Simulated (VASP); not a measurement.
A run of VASP 6.6.1:

File INCAR:

```
SYSTEM = AlGa
  ALGO = Normal
  EDIFF = 1E-6
  ENCUT = 500
  GGA = PE
  GGA_COMPAT = .False.
  ISIF = 2
  ISMEAR = 0
  LASPH = .True.
  LCHARG = .False.
  LREAL = .False.
  LWAVE = .False.
  NBANDS = 15
  NELM = 120
  PREC = Accurate
  SIGMA = 0.1
```

The input KPOINTS:

```
k-points
0
Gamma
  18 18 18
  0 0 0
```

File POSCAR:

```
AlGa
1.0
    0.0000000000      2.6946791410      2.6946791410
    2.6946791410      0.0000000000      2.6946791410
    2.6946791410      2.6946791410      0.0000000000
Al Ga
1 1
Direct
    0.5000000000      0.5000000000      0.5000000000
    0.0000000000      0.0000000000      0.0000000000
```

Potentials or basis: VASP PAW PBE potentials, release 64 (Al, Ga_d).

Command:

```sh
$ cat potpaw_PBE.64/Al/POTCAR potpaw_PBE.64/Ga_d/POTCAR > POTCAR
$ mpirun -np 1 vasp_std > vasp.out
```

Hardware: 1 thread of Intel Xeon 8481C, with other jobs on the host.

How long does it take, and how much memory?

Wall time 64 s on 1 thread of Intel Xeon 8481C, on a shared host, peak memory 0.24 GiB. Counts: scf iterations 10, k points 195.
